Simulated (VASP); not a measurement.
# GaSb (I-4m2) in VASP: further runs, part 2 of 2

VASP 6.6.1. Earlier steps stand in the parts before.

## (3) Single point, PBE

This run uses another cell than the first one, of 24.38 Å³/atom.

INCAR reads:

```
SYSTEM = GaSb
ALGO     = Normal         ! electronic algorithm
EDIFF    = 1E-6           ! SCF threshold, eV
ENCUT    = 520            ! plane-wave cutoff, eV
GGA      = PE             ! functional
ISIF     = 2              ! what is computed and relaxed
ISMEAR   = 0              ! smearing method
LASPH    = .True.         ! aspherical terms in the spheres
LCHARG   = .False.        ! write CHGCAR
LREAL    = .False.        ! projectors in reciprocal space
LWAVE    = .False.        ! write WAVECAR
NBANDS   = 16             ! bands
NELM     = 60             ! most SCF steps
PREC     = Accurate       ! precision mode
SIGMA    = 0.15           ! smearing width, eV
```

KPOINTS reads:

```
k-points
0
Gamma
  16 16 16
  0 0 0
```

POSCAR reads:

```
GaSb
1.0
   -2.8948000000      2.8948000000      1.4546000000
    2.8948000000     -2.8948000000      1.4546000000
    2.8948000000      2.8948000000     -1.4546000000
Ga Sb
1 1
Direct
    0.2500000000      0.7500000000      0.5000000000
    0.0000000000      0.0000000000      0.0000000000
```

Potentials or basis: VASP PAW PBE potentials, release 64 (Ga_d, Sb).

Command:

```console
$ cat potpaw_PBE.64/Ga_d/POTCAR potpaw_PBE.64/Sb/POTCAR > POTCAR
$ mpirun -np 1 vasp_std > vasp.out
```

OUTCAR:

```text
SYSTEM = GaSb
   EDIFF = 1E-6
   ENCUT = 520
   GGA = PE
   ISIF = 2
   ISMEAR = 0
   LASPH = .True.
   LREAL = .False.
   NELM = 60
   PREC = Accurate

 ion  position               nearest neighbor table
   1  0.250  0.750  0.500-   2 2.98   2 2.98   2 2.98   2 2.98
   2  0.000  0.000  0.000-   1 2.98   1 2.98   1 2.98   1 2.98

  LATTYP: Found a body centered tetragonal cell.
 ALAT       =     5.7896000000
 C/A-ratio  =     0.5024872185

  Lattice vectors:

 A1 = (  -2.8948000000,   2.8948000000,   1.4546000000)
 A2 = (   2.8948000000,  -2.8948000000,   1.4546000000)
 A3 = (   2.8948000000,   2.8948000000,  -1.4546000000)

Analysis of symmetry for initial positions (statically):
=====================================================================
 Subroutine PRICEL returns:
 Original cell was already a primitive cell.

 Routine SETGRP: Setting up the symmetry group for a
 body centered tetragonal supercell.

 Subroutine GETGRP returns: Found  8 space group operations
 (whereof  8 operations were pure point group operations)
 out of a pool of 16 trial point group operations.

The static configuration has the point symmetry D_2d.
[... 160 lines left out ...]

 E-fermi :   6.4232     XC(G=0): -10.1826

 val. band max:        6.4175453003   @ k =  -0.2500  -0.4375   0.0625
 cond. band min:       6.4423345332   @ k =  -0.1875  -0.2500   0.1875
 fundamental gap:      0.0247892328
 Fermi energy:         6.4231508197

 k-point     1 :       0.0000    0.0000    0.0000
  band No.  band energies     occupation
      1      -8.5223      2.00000
      2      -8.3836      2.00000
      3      -8.3788      2.00000
      4      -8.3128      2.00000
      5      -8.3128      2.00000
      6      -5.5723      2.00000
[... 433 lines left out ...]
      3      -8.3784      2.00000
      4      -8.3128      2.00000
      5      -8.3127      2.00000
      6      -5.5440      2.00000
[... 8 lines left out ...]
     15      16.5141      0.00000
     16      16.5596      0.00000

 [... further k-points ...]

------------------------ aborting loop because EDIFF is reached ----------------------------------------

  FORCE on cell =-STRESS in cart. coord.  units (eV):
  Direction    XX          YY          ZZ          XY          YZ          ZX
  --------------------------------------------------------------------------------------
  -------------------------------------------------------------------------------------
  Total       -0.7509125     -0.7509125      1.8741595      0.0000000      0.0000000      0.0000000
  in kB      -24.6751159    -24.6751159     61.5852100      0.0000000      0.0000000      0.0000000
  external PRESSURE =       4.0783261 kB  Pullay stress =       0.0000000 kB

 VOLUME and BASIS-vectors are now :
 -----------------------------------------------------------------------------
  energy-cutoff  :      520.00
  volume of cell :       48.76
      direct lattice vectors                 reciprocal lattice vectors
    -2.894800000  2.894800000  1.454600000     0.000000000  0.172723504  0.343737110
     2.894800000 -2.894800000  1.454600000     0.172723504  0.000000000  0.343737110
     2.894800000  2.894800000 -1.454600000     0.172723504  0.172723504  0.000000000

 POSITION                                       TOTAL-FORCE (eV/Angst)
 -----------------------------------------------------------------------------------
      2.89480      0.00000      0.72730         0.000000     -0.000000     -0.000000
      0.00000      0.00000      0.00000        -0.000000      0.000000      0.000000
 -----------------------------------------------------------------------------------
    total drift:                                0.000000     -0.000000      0.000000

  FREE ENERGIE OF THE ION-ELECTRON SYSTEM (eV)
  ---------------------------------------------------
  free  energy   TOTEN  =        -6.8957821831 eV

  energy  without entropy=       -6.8867153290  energy(sigma->0) =       -6.89124876
```

OSZICAR:

```text
N       E                     dE             d eps       ncg     rms          rms(c)
DAV:   1     0.828156623176E+02    0.82816E+02   -0.83088E+03 11184   0.147E+03
DAV:   2    -0.788408410465E+00   -0.83604E+02   -0.80824E+02 13224   0.317E+02
DAV:   3    -0.680335733222E+01   -0.60149E+01   -0.59915E+01 13528   0.637E+01
DAV:   4    -0.690598508172E+01   -0.10263E+00   -0.10261E+00 13680   0.918E+00
DAV:   5    -0.690840756831E+01   -0.24225E-02   -0.24224E-02 14256   0.127E+00    0.241E+00
DAV:   6    -0.689692373370E+01    0.11484E-01   -0.31272E-02 14656   0.279E+00    0.136E+00
DAV:   7    -0.689575687535E+01    0.11669E-02   -0.95476E-03 16984   0.107E+00    0.218E-01
DAV:   8    -0.689576337163E+01   -0.64963E-05   -0.10580E-03 14744   0.424E-01    0.455E-02
DAV:   9    -0.689577987991E+01   -0.16508E-04   -0.61943E-05 13112   0.640E-02    0.145E-02
DAV:  10    -0.689578269830E+01   -0.28184E-05   -0.53049E-06 15344   0.149E-02    0.261E-03
DAV:  11    -0.689578218306E+01    0.51524E-06   -0.46510E-07  8880   0.830E-03
   1 F= -.68957822E+01 E0= -.68912488E+01  d E =-.906685E-02
```

stdout:

```text
POSCAR found type information on POSCAR GaSb
 POSCAR found :  2 types and       2 ions
 scaLAPACK will be used
 LDA part: xc-table for (Slater+PW92), standard interpolation
 POSCAR, INCAR and KPOINTS ok, starting setup
 FFT: planning ... GRIDC
 FFT: planning ... GRID_SOFT
 FFT: planning ... GRID
 WAVECAR not read
 entering main loop
```

Run time: 81 s. Hardware: 1 thread of Intel Xeon Platinum 8488C (Sapphire Rapids), shared host; peak memory 0.4 GiB.

Results:

* Free energy: -6.8958 eV
* Pressure: 0.4 GPa
* Band gap on the k mesh: zero (bands 9 and 10 overlap by 3.68 eV)

Stress tensor (GPa, compression positive):
```
-2.47  0.00  0.00
 0.00 -2.47  0.00
 0.00  0.00  6.16
```

Levels at points of the mesh, in eV from the Fermi level:
| k point | band 5 | band 6 | band 7 | band 8 | band 9 | band 10 | band 11 | band 12 | band 13 | band 14 |
| --- | --- | --- | --- | --- | --- | --- | --- | --- | --- | --- |
| (0.00, 0.00, 0.00) | -14.74 | -12.00 | -4.27 | -2.38 | -2.38 | 3.00 | 5.97 | 5.97 | 7.15 | 8.90 |
| (0.50, 0.00, 0.00) | -14.69 | -7.45 | -5.30 | -2.58 | -1.29 | -0.80 | 2.67 | 3.05 | 4.84 | 7.30 |
| (0.50, 0.50, 0.00) | -14.73 | -10.88 | -8.07 | -0.75 | 0.91 | 1.28 | 1.34 | 6.68 | 8.88 | 10.12 |
| (0.50, 0.50, 0.50) | -14.73 | -10.06 | -6.38 | -5.00 | -5.00 | 6.00 | 7.57 | 8.55 | 8.55 | 12.39 |

Caveat: the stress differs along the axes, from -2 to 6 GPa; spin-orbit coupling is left out, which moves the levels of the heavy elements.

## (4) Single point, PBE

This run uses another cell than the first one, of 24.56 Å³/atom.

INCAR reads:

```
SYSTEM = GaSb
PREC     = Accurate       ! precision mode
ENCUT    = 520            ! plane-wave cutoff, eV
EDIFF    = 1E-6           ! SCF threshold, eV
ISMEAR   = 0              ! smearing method
SIGMA    = 0.15           ! smearing width, eV
LREAL    = .False.        ! projectors in reciprocal space
LASPH    = .True.         ! aspherical terms in the spheres
NELM     = 80             ! most SCF steps
ALGO     = Normal         ! electronic algorithm
ISIF     = 2              ! what is computed and relaxed
LWAVE    = .False.        ! write WAVECAR
LCHARG   = .False.        ! write CHGCAR
GGA      = PE             ! functional
NBANDS   = 16             ! bands
```

KPOINTS reads:

```
regular mesh
0
Gamma
  16 16 16
  0 0 0
```

POSCAR reads:

```
GaSb
1.0
   -2.7196500000      2.7196500000      1.6601500000
    2.7196500000     -2.7196500000      1.6601500000
    2.7196500000      2.7196500000     -1.6601500000
Ga Sb
1 1
Direct
    0.2500000000      0.7500000000      0.5000000000
    0.0000000000      0.0000000000      0.0000000000
```

Command:

```console
$ cat potpaw_PBE.64/Ga_d/POTCAR potpaw_PBE.64/Sb/POTCAR > POTCAR
$ mpirun -np 1 vasp_std > vasp.out
```

Wall time 74 s (1 thread of Intel Xeon Platinum 8488C (Sapphire Rapids), shared host); peak memory 0.4 GiB.

It converged, with:

```yaml
Free_energy: -6.9729 eV
Pressure: -0.2 GPa
Band_gap_on_the_k_mesh: zero (bands 9 and 10 overlap by 4.86 eV)
```

Stress tensor (GPa, compression positive):
```
 0.71  0.00  0.00
 0.00  0.71  0.00
 0.00  0.00 -2.09
```

Levels at points of the mesh, in eV from the Fermi level:
```tsv
k point	band 6	band 7	band 8	band 9	band 10	band 11	band 12	band 13
(0.00, 0.00, 0.00)	-11.83	-2.52	-1.65	-1.65	3.65	4.15	6.61	7.12
(0.50, 0.00, 0.00)	-8.59	-5.71	-2.33	-1.69	-1.05	2.36	3.33	5.18
(0.50, 0.50, 0.00)	-10.27	-7.91	0.19	1.74	2.50	2.69	3.98	5.75
(0.50, 0.50, 0.50)	-9.05	-5.73	-4.83	-4.83	2.49	3.97	10.54	10.54
```

Caveat: spin-orbit coupling is left out, which moves the levels of the heavy elements.

## (5) Single point, PBE

This run uses another cell than the first one, of 24.59 Å³/atom.

INCAR reads:

```
SYSTEM = GaSb
ALGO = Normal
EDIFF = 1E-6
ENCUT = 520
GGA = PE
ISIF = 2
ISMEAR = 0
LASPH = .True.
LCHARG = .False.
LREAL = .False.
LWAVE = .False.
NBANDS = 16
NELM = 80
PREC = Accurate
SIGMA = 0.15
```

KPOINTS reads:

```
k-points
0
Gamma
  16 16 16
  0 0 0
```

POSCAR reads:

```
GaSb
1.0
   -2.8118500000      2.8118500000      1.5547500000
    2.8118500000     -2.8118500000      1.5547500000
    2.8118500000      2.8118500000     -1.5547500000
Ga Sb
1 1
Direct
    0.2500000000      0.7500000000      0.5000000000
    0.0000000000      0.0000000000      0.0000000000
```

Command:

```console
$ cat potpaw_PBE.64/Ga_d/POTCAR potpaw_PBE.64/Sb/POTCAR > POTCAR
$ mpirun -np 1 vasp_std > vasp.out
```

It took 86 s on 1 thread of Intel Xeon Platinum 8488C (Sapphire Rapids), shared host; peak memory 0.4 GiB.

It converged, with:

* Free energy: -6.9867 eV
* Pressure: -0.8 GPa
* Band gap on the k mesh: zero (bands 9 and 10 overlap by 4.45 eV)

Stress tensor (GPa, compression positive):
```
-1.37  0.00  0.00
 0.00 -1.37  0.00
 0.00  0.00  0.23
```

Levels at points of the mesh, in eV from the Fermi level:
```
           k point  band 5  band 6  band 7  band 8  band 9  band 10  band 11  band 12  band 13  band 14
(0.00, 0.00, 0.00)  -14.81  -11.83   -3.41   -1.99   -1.99     3.31     5.49     6.73     6.73     7.96
(0.50, 0.00, 0.00)  -14.79   -8.05   -5.42   -2.53   -1.27    -1.19     2.48     3.12     4.92     7.71
(0.50, 0.50, 0.00)  -14.81  -10.51   -7.95   -0.22    1.66     1.70     2.00     5.01     7.11     8.90
(0.50, 0.50, 0.50)  -14.81   -9.50   -6.03   -4.89   -4.89     4.10     5.65     9.69     9.69    12.47
```

Caveat: spin-orbit coupling is left out, which moves the levels of the heavy elements.

## (6) Single point, PBE

This run uses another cell than the first one, of 24.59 Å³/atom.

INCAR reads:

```
  PREC = Accurate
  ENCUT = 520
  EDIFF = 1E-6
  ISMEAR = 0
  SIGMA = 0.15
  LREAL = False
  LASPH = True
  NELM = 80
  ALGO = Normal
  ISIF = 2
  LWAVE = False
  LCHARG = False
  GGA = PE
  NBANDS = 16
```

KPOINTS reads:

```
Automatic mesh
0
Gamma
  16 16 16
```

POSCAR reads:

```
GaSb
1.0
   -2.7657340133      2.7657340133      1.6074500000
    2.7657340133     -2.7657340133      1.6074500000
    2.7657340133      2.7657340133     -1.6074500000
Ga Sb
1 1
Direct
    0.2500000000      0.7500000000      0.5000000000
    0.0000000000      0.0000000000      0.0000000000
```

Potentials or basis: VASP PAW PBE potentials, release 64 (Ga_d, Sb).

Command:

```console
$ cat potpaw_PBE.64/Ga_d/POTCAR potpaw_PBE.64/Sb/POTCAR > POTCAR
$ mpirun -np 1 vasp_std > vasp.out
```

It took 80 s on 1 thread of Intel Xeon Platinum 8488C (Sapphire Rapids), shared host; peak memory 0.4 GiB.

Results (log left out):

* Free energy: -6.9910 eV
* Pressure: -0.7 GPa
* Band gap on the k mesh: zero (bands 9 and 10 overlap by 4.69 eV)

Stress tensor (GPa, compression positive):
```
-0.47  0.00  0.00
 0.00 -0.47  0.00
 0.00  0.00 -1.21
```

Levels at points of the mesh, in eV from the Fermi level:
```
           k point  band 7  band 8  band 9  band 10  band 11  band 12
(0.00, 0.00, 0.00)   -2.94   -1.78   -1.78     3.50     4.79     7.02
(0.50, 0.00, 0.00)   -5.53   -2.42   -1.47    -1.10     2.44     3.24
(0.50, 0.50, 0.00)   -7.90    0.04    1.80     2.14     2.38     4.40
(0.50, 0.50, 0.50)   -5.85   -4.83   -4.83     3.27     4.79    10.21
```

Caveat: spin-orbit coupling is left out, which moves the levels of the heavy elements.

## (7) Overview

```tsv
cell	gap on the mesh (eV)	pressure (GPa)
a = 4.359 Å, angles 98.1, 98.1, 136.0°, 2 atoms	none	-4.0
a = 4.345 Å, angles 96.4, 96.4, 140.9°, 2 atoms	none	0.4
a = 4.189 Å, angles 99.0, 99.0, 133.3°, 2 atoms	none	-0.2
a = 4.270 Å, angles 97.6, 97.6, 137.3°, 2 atoms	none	-0.8
a = 4.229 Å, angles 98.3, 98.3, 135.3°, 2 atoms	none	-0.7
```

Alike in all rows: task single point; level PBE; potentials or basis VASP PAW PBE potentials, release 64 (Ga_d, Sb); no spin polarisation; k mesh 16 × 16 × 16; cutoff (eV) 520; smearing gaussian 0.15 eV.

Caveats: spin-orbit coupling is left out, which moves the levels of the heavy elements; the cell stands under tension (at least some runs); the stress differs along the axes, from -2 to 6 GPa (at least some runs).

Total energies depend on the potentials used, so only differences within one code and one set of settings carry meaning.

The gap in the log of VASP goes by the Fermi energy; the results here count the filled bands.